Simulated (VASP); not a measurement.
Pd, 7 atoms in the cell. It takes space group Imm2 (No. 44, orthorhombic). Conventional cell: a = 5.506 Å, b = 7.786 Å, c = 5.506 Å, α = 90.00°, β = 90.00°, γ = 90.00°. Pd (site symmetry mm2) has 10 Pd at 2.55 to 3.01 Å within 3.4 Å. Within 3.4 Å of Pd (site symmetry 1) lie 10 Pd at 2.55 to 3.01 Å. Within 3.6 Å of Pd (site symmetry mm2) lie 12 Pd at 2.75 to 3.58 Å. Pd (site symmetry mm2) has 12 Pd at 2.75 to 2.79 Å within 3.6 Å. 

```yaml
Program: VASP 6.6.1
Task: single point
Functional: LDA
Potentials_or_basis: VASP PAW LDA potentials, release 64 (Pd)
Cutoff: 400 eV
k_mesh: 3 × 3 × 3
Occupations: gaussian, width 0.1 eV
Spin: no spin polarisation
Dipole_correction: no
Further_INCAR_settings: ALGO = Normal; EDIFF = 1e-06; NBANDS = 44
```

Potentials or basis: VASP PAW LDA potentials, release 64 (Pd).

Launch:

```sh
$ cat potpaw_LDA.64/Pd/POTCAR > POTCAR
$ mpirun -np 1 vasp_std > vasp.out
```

Hardware: 1 thread of Intel(R) Xeon(R) Processor (Emerald Rapids), with other jobs on the host.

Question: Estimate the wall time of this run.

Answer: Wall time 39 s on 1 thread of Intel(R) Xeon(R) Processor (Emerald Rapids) (shared host), peak memory 0.17 GiB. Counts: scf iterations 15, k points 8.
